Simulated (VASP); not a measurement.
## Al3Co4H: single point with PBEsol

System: Al3Co4H, a slab with vacuum.

```xyz
8
Lattice="2.8226 0.0000 0.0000 0.0000 2.8226 0.0000 0.0000 0.0000 27.4678" Properties=species:S:1:pos:R:3 pbc="T T T"
Co    1.4113    1.4113    8.5000
Co    1.4113    1.4113   11.3226
Co    1.4113    1.4113   14.1422
Co    1.4113    1.4113   17.0021
Al    0.0000    0.0000    9.9113
Al    0.0000    0.0000   12.7501
Al    0.0000    0.0000   15.6294
H     1.4113    1.4113   18.4784
```

```json
{
  "Program": "VASP 6.6.1",
  "Task": "single point",
  "Functional": "PBEsol",
  "Potentials or basis": "VASP PAW PBE potentials, release 64 (Co, Al, H)",
  "Cutoff": "520 eV",
  "k mesh": "10 × 10 × 1",
  "Occupations": "gaussian, width 0.1 eV",
  "Spin": "no spin polarisation",
  "Dipole correction": "yes",
  "Further INCAR settings": "ALGO = Normal; EDIFF = 1e-06; NBANDS = 33"
}
```

The largest force is 0.759 eV/Å. The band gap on the k mesh is zero (bands 23 and 24 overlap by 1.26 eV).

Forces in eV/Å, atoms in the order of the input:
```
Co   0.000  0.000  0.627
Co   0.000  0.000  0.131
Co   0.000  0.000  0.015
Co   0.000  0.000 -0.006
Al   0.000  0.000 -0.759
Al   0.000  0.000 -0.005
Al   0.000  0.000 -0.010
H    0.000  0.000  0.006
```

Levels at points of the mesh, in eV from the Fermi level:
| k point | band 21 | band 22 | band 23 | band 24 | band 25 | band 26 | band 27 | band 28 |
| --- | --- | --- | --- | --- | --- | --- | --- | --- |
| (0.00, 0.00, 0.00) | -0.31 | -0.25 | -0.25 | 0.07 | 0.11 | 1.00 | 2.35 | 4.01 |
| (0.50, 0.00, 0.00) | -0.48 | -0.26 | -0.18 | -0.14 | 0.11 | 0.45 | 0.52 | 1.37 |
| (0.50, 0.50, 0.00) | 0.52 | 0.56 | 0.92 | 0.92 | 2.19 | 2.77 | 2.77 | 2.77 |

Wall time 5.3 min on 1 thread of Intel(R) Xeon(R) 6975P-C (Granite Rapids) (shared host), peak memory 0.41 GiB.

Caveat: the PAW data sets were made with another functional, which shifts forces and pressure a little; the run has no spin polarisation. Spin polarisation is off, so any magnetic state and its effect on volume and gap are missing.
